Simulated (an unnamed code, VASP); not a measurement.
# NaWF3: VASP beside the unnamed code

```
Na W F
1.0
     4.09985    0.00000    0.00000
    -2.04993    3.55057    0.00000
     0.00000    0.00000    5.37868
Na W F
1 1 3
Direct
  0.00000 0.00000 0.50000
  0.00000 0.00000 0.00000
  0.50000 0.00000 0.50000
  0.00000 0.50000 0.50000
  0.50000 0.50000 0.50000
```

Alike in both runs: task relaxation of cell and atoms; functional PBE; k mesh 6 × 6 × 4; occupations gaussian, width 0.1 eV; collinear spin.

|  | VASP | unnamed code |
| --- | --- | --- |
| version | VASP 6.6.1 | unnamed code |
| potentials or method | VASP PAW PBE potentials, release 64 (Na_pv, W_sv, F) | scalar-relativistic, plane waves, PAW |
| plane-wave cutoff (eV) | 600 | 420 |
| valence electrons in the cell | 42 | 44 |

|  | VASP | unnamed code | unnamed code less VASP |
| --- | --- | --- | --- |
| gap on the k mesh at the Fermi level, each at its own relaxed structure (eV) | none | none | - |
| net moment per atom (μB) | 1.35 | 1.36 | +0.003 |
| size of the moment on the site where the two differ most (μB) | 0.47 | 0.51 | +0.033 |
| relaxed volume (Å³/atom) | 22.11 | 22.76 | +0.653 |
| relaxed length of the cell vector where the two differ most in proportion (Å) | 5.945 | 6.006 | +0.0613 |

Site moments also hang on the region over which each program counts them. A gap of «none» marks a metal or a gap that the smearing closes. VASP's potentials hold 42 valence electrons a cell and the unnamed code's 44, so a difference there can come from the potentials and not from the codes. The unnamed code's warnings: no starting moments.

Spin-orbit coupling is off throughout. Noted on VASP's run: the volume moved by over 15 %.

Time and hardware:

- unnamed code: 56 s of wall time on 1 thread of an AMD EPYC 7B13 (Zen 3), started by `dft run input.yaml --threads 1 --pin off --max-ram 2560MiB --backend cpu --events-out ev --progress --plain --runs-dir out`.

Each run was timed once on a host shared with other jobs, which can slow it. The unnamed code's time covers its whole relaxation, of 10 steps. The unnamed code was a development build. These times show the scale of the cost.
